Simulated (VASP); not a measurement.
# Sc3Al (P1) in VASP: further runs

The runs below take Sc3Al through single point, with PBEsol.

Program: VASP 6.6.1. These are calculated values, not measurements. Logs are shortened: lines on timing, memory, paths and dates and some standing lists are left out, and cuts for length are marked.

## 1. The cell of the first run

The typed cell holds 4 atoms: a = 4.425 Å, b = 4.425 Å, c = 4.425 Å, α = 90.00°, β = 90.00°, γ = 90.00°.

## 2. Single point, PBEsol

Input file INCAR:

```
  PREC = Accurate
  ENCUT = 520
  EDIFF = 1E-6
  ISMEAR = -1
  SIGMA = 0.1
  LREAL = F
  LASPH = T
  NELM = 60
  ALGO = Normal
  ISIF = 2
  LWAVE = F
  LCHARG = F
  GGA = PS
  NBANDS = 26
```

Input file KPOINTS:

```
Automatic mesh
0
Gamma
  4 4 4
```

Input file POSCAR:

```
Sc3Al
1.0
    4.4245910046      0.0000000000      0.0000000000
    0.0000000000      4.4245910046      0.0000000000
    0.0000000000      0.0000000000      4.4245910046
Sc Al
3 1
Direct
    0.4941600000      0.9989900000      0.4762500000
    0.9882300000      0.4777000000      0.5086300000
    0.4967900000      0.4830900000      0.9930900000
    0.0011500000      0.0057400000      0.9906200000
```

Potentials or basis: VASP PAW PBE potentials, release 64 (Sc_sv, Al).

Run with:

```
> cat potpaw_PBE.64/Sc_sv/POTCAR potpaw_PBE.64/Al/POTCAR > POTCAR
> mpirun -np 1 vasp_std > vasp.out
```

OUTCAR:

```text
PREC = Accurate
   ENCUT = 520
   EDIFF = 1E-6
   ISMEAR = -1
   LREAL = F
   LASPH = T
   NELM = 60
   ISIF = 2
   GGA = PS

 ion  position               nearest neighbor table
   1  0.494  0.999  0.476-   3 3.03   2 3.05   4 3.06   2 3.09   4 3.11   3 3.13   3 3.13   4 3.15
                             2 3.18   4 3.20   2 3.22   3 3.23
   2  0.988  0.478  0.509-   4 2.99   1 3.05   3 3.05   1 3.09   4 3.10   3 3.11   3 3.15   4 3.16
                             1 3.18   3 3.20   1 3.22   4 3.27
   3  0.497  0.483  0.993-   1 3.03   4 3.04   2 3.05   4 3.07   2 3.11   1 3.13   1 3.13   2 3.15
                             4 3.19   2 3.20   4 3.21   1 3.23
   4  0.001  0.006  0.991-   2 2.99   3 3.04   1 3.06   3 3.07   2 3.10   1 3.11   1 3.15   2 3.16
                             3 3.19   1 3.20   3 3.21   2 3.27

  LATTYP: Found a simple cubic cell.
 ALAT       =     4.4245910046

  Lattice vectors:

 A1 = (   4.4245910046,   0.0000000000,   0.0000000000)
 A2 = (   0.0000000000,   4.4245910046,   0.0000000000)
 A3 = (   0.0000000000,   0.0000000000,   4.4245910046)

Analysis of symmetry for initial positions (statically):
=====================================================================
 Subroutine PRICEL returns:
 Original cell was already a primitive cell.

 Routine SETGRP: Setting up the symmetry group for a
 simple cubic supercell.

 Subroutine GETGRP returns: Found  1 space group operations
 (whereof  1 operations were pure point group operations)
 out of a pool of 48 trial point group operations.

The static configuration has the point symmetry C_1 .

Analysis of symmetry for dynamics (positions and initial velocities):
=====================================================================
 Subroutine PRICEL returns:
 Original cell was already a primitive cell.

 Routine SETGRP: Setting up the symmetry group for a
 simple cubic supercell.

 Subroutine GETGRP returns: Found  1 space group operations
 (whereof  1 operations were pure point group operations)
 out of a pool of 48 trial point group operations.

The dynamic configuration has the point symmetry C_1 .

 Subroutine INISYM returns: Found  1 space group operations
 (whereof  1 operations are pure point group operations),
 and found     1 'primitive' translations

----------------------------------------------------------------------------------------

                                     Primitive cell

[... 93 lines left out ...]
   NELM   =     60;   NELMIN=  2; NELMDL= -5     # of ELM steps
   EDIFF  = 0.1E-05   stopping-criterion for ELM
   LREAL  =      F    real-space projection
   EDIFFG = 0.1E-04   stopping-criterion for IOM
   NSW    =      0    number of steps for IOM
   IBRION =     -1    ionic relax: 0-MD 1-quasi-New 2-CG
   NFREE  =      0    steps in history (QN), initial steepest desc. (CG)
   ISIF   =      2    stress and relaxation
   ISYM   =      2    0-nonsym 1-usesym 2-fastsym
   POTIM  = 0.5000    time-step for ionic-motion
   TEBEG  =    0.0;   TEEND  =   0.0 temperature during run
   PSTRESS=    0.0 pullay stress
   NELECT =      36.0000    total number of electrons
   NUPDOWN=      -1.0000    fix difference up-down
   EMIN   =  10.00;   EMAX   =-10.00  energy-range for DOS
   EFERMI =   0.00;   METHOD = LEGACY
   ISMEAR =    -1;   SIGMA  =   0.10  broadening in eV -4-tet -1-fermi 0-gaus
   EFERMI_NEDOS =   21; number of points for ismear=-14 and -15
   IALGO  =     38    algorithm
   IMIX   =      4    mixing-type and parameters
     AMIX     =   0.40;   BMIX     =  1.00
     AMIX_MAG =   1.60;   BMIX_MAG =  1.00
  volume/ion in A,a.u.               =      21.66       146.14
  Fermi-wavevector in a.u.,A,eV,Ry     =   1.221713  2.308703 20.307820  1.492583
  Thomas-Fermi vector in A             =   2.356886
   LORBIT       =      0    0 simple, 1 ext, 2 COOP (PROOUT), +10 PAW based schemes
   GGA     = PS    functional components
   LHFCALC =     F    Hartree Fock is set to
   AEXX    =    0.0000 exact exchange contribution
   IVDW    =     0    specifies the selected vdW correction
   LEPSILON=     F    determine dielectric tensor
   LRPA    =     F    only Hartree local field effects (RPA)
 non-spin polarized calculation
  energy-cutoff  :      520.00
  volume of cell :       86.62
 maximum number of plane-waves:      2360
 NGX is ok and might be reduce to    36
   NGX = 17   NGY = 17   NGZ = 17

 number of electron      36.0000003 magnetization

 Free energy of the ion-electron system (eV)
  ---------------------------------------------------
  ext. energy  EPLUGINS =         0.00000000
  ---------------------------------------------------
  free energy    TOTEN  =       -24.95360820 eV

  energy without entropy =      -24.79866378  energy(sigma->0) =      -24.87613599

 E-fermi :   4.6062     XC(G=0): -10.2166

 val. band max:        4.5529110731   @ k =   0.2500  -0.2500   0.2500
 cond. band min:       4.6315689802   @ k =   0.2500  -0.2500   0.2500
 fundamental gap:      0.0786579071
 Fermi energy:         4.6061747948

 k-point     1 :       0.0000    0.0000    0.0000
  band No.  band energies     occupation
      1     -44.5704      2.00000
      2     -44.4667      2.00000
      3     -44.4635      2.00000
      4     -23.4743      2.00000
      5     -23.4722      2.00000
      6     -23.4645      2.00000
[... 685 lines left out ...]
     25       7.1716      0.00000
     26       7.3576      0.00000

 [... further k-points ...]

------------------------ aborting loop because EDIFF is reached ----------------------------------------

  FORCE on cell =-STRESS in cart. coord.  units (eV):
  Direction    XX          YY          ZZ          XY          YZ          ZX
  --------------------------------------------------------------------------------------
  -------------------------------------------------------------------------------------
  Total       -0.9864359     -0.9226326     -0.9110136      0.0284040     -0.1724651      0.0074297
  in kB      -18.2456806    -17.0655376    -16.8506271      0.5253760     -3.1900122      0.1374238
  external PRESSURE =     -17.3872818 kB  Pullay stress =       0.0000000 kB

 VOLUME and BASIS-vectors are now :
 -----------------------------------------------------------------------------
  energy-cutoff  :      520.00
  volume of cell :       86.62
      direct lattice vectors                 reciprocal lattice vectors
     4.424591005  0.000000000  0.000000000     0.226009590  0.000000000  0.000000000
     0.000000000  4.424591005  0.000000000     0.000000000  0.226009590  0.000000000
     0.000000000  0.000000000  4.424591005     0.000000000  0.000000000  0.226009590

 POSITION                                       TOTAL-FORCE (eV/Angst)
 -----------------------------------------------------------------------------------
      2.18646      4.42012      2.10721        -0.026417     -0.417984      0.404361
      4.37251      2.11363      2.25048         0.266152      0.440173     -0.418852
      2.19809      2.13748      4.39402        -0.092959      0.301310     -0.031252
      0.00509      0.02540      4.38309        -0.146776     -0.323499      0.045742
 -----------------------------------------------------------------------------------
    total drift:                               -0.000172     -0.000185      0.000016

  FREE ENERGIE OF THE ION-ELECTRON SYSTEM (eV)
  ---------------------------------------------------
  free  energy   TOTEN  =       -24.9536082014 eV

  energy  without entropy=      -24.7986637750  energy(sigma->0) =      -24.87613599
```

stdout:

```text
POSCAR found type information on POSCAR ScAl
 POSCAR found :  2 types and       4 ions
 scaLAPACK will be used
 -----------------------------------------------------------------------------
|                                                                             |
|                                                                             |
|     You enforced a specific xc type in the INCAR file but a different       |
|     I HOPE YOU KNOW WHAT YOU ARE DOING!                                     |
|                                                                             |
 -----------------------------------------------------------------------------

 LDA part: xc-table for (Slater+PW92), standard interpolation
 POSCAR, INCAR and KPOINTS ok, starting setup
 FFT: planning ... GRIDC
 FFT: planning ... GRID_SOFT
 FFT: planning ... GRID
 WAVECAR not read
 entering main loop
```

Run time: 38 s. Hardware: 1 thread of Intel Xeon 6975P-C (Granite Rapids), shared host; peak memory 0.23 GiB.

Results:

* Free energy: -24.9536 eV
* Pressure: -1.7 GPa
* Largest force: 0.663 eV/Å
* Band gap on the k mesh: zero (bands 18 and 19 overlap by 1.31 eV)

Forces on the atoms (eV/Å):
```
Sc  -0.026 -0.418  0.404
Sc   0.266  0.440 -0.419
Sc  -0.093  0.301 -0.031
Al  -0.147 -0.323  0.046
```

Stress tensor (GPa, compression positive):
```
-1.82  0.05  0.01
 0.05 -1.71 -0.32
 0.01 -0.32 -1.69
```

Caveat: the PAW data sets were made with another functional, which shifts forces and pressure a little.

(Continued in part 2 of 2.)
